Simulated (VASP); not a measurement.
Input of a VASP 6.6.1 run:

Contents of POSCAR:

```
Os
1.0
    4.5266420120      0.0000000000      0.0000000000
   -2.2633210060      3.9201869762      0.0000000000
    0.0000000000      0.0000000000      2.7750283639
Os
3
Direct
    0.0000000000      0.0000000000      0.0000000000
    0.3333333333      0.6666666667      0.5000000000
    0.6666666667      0.3333333333      0.5000000000
```

Contents of INCAR.step1:

```
PREC = Accurate ; ENCUT = 660
ISMEAR = 0 ; SIGMA = 0.1
LREAL = False ; LASPH = True
NELM = 120 ; NBANDS = 19
GGA = PE ; ALGO = Normal
EDIFF = 1E-5 ; LWAVE = True
LCHARG = False ; GGA_COMPAT = False
```

The input INCAR.step2:

```
PREC = Accurate ; ENCUT = 660
EDIFF = 1E-6 ; ISMEAR = 0
SIGMA = 0.1 ; LREAL = False
LASPH = True ; NELM = 120
ALGO = Normal ; ISIF = 2
LWAVE = False ; LCHARG = False
METAGGA = R2SCAN ; LMIXTAU = True
NBANDS = 19 ; ISTART = 1
GGA_COMPAT = False
```

The input KPOINTS:

```
regular mesh
0
Gamma
  6 6 6
```

Potentials or basis: VASP PAW PBE potentials, release 64 (Os).

Run with:

```console
$ cat potpaw_PBE.64/Os/POTCAR > POTCAR
$ cp INCAR.step1 INCAR
$ mpirun -np 1 vasp_std > vasp.out
$ cp INCAR.step2 INCAR
$ mpirun -np 1 vasp_std > vasp.out
```

(1) Estimate the pressure.

(2) What does it give for the band gap on the k mesh?

## Answers

(1) -38.1 GPa.

(2) zero (bands 12 and 13 overlap by 2.33 eV).

Caveat: the k points lie up to 0.38 Å⁻¹ apart, too coarse for converged energies and pressures of a metal; the PAW data sets were made with another functional, which shifts forces and pressure a little; spin-orbit coupling is left out, which moves the levels of the heavy elements.

Cost: the r2SCAN single point behind this (3 atoms in its input) took 94 s of wall time on one MPI rank of Intel Xeon (Emerald Rapids). The host was shared with other jobs, which can slow a run.
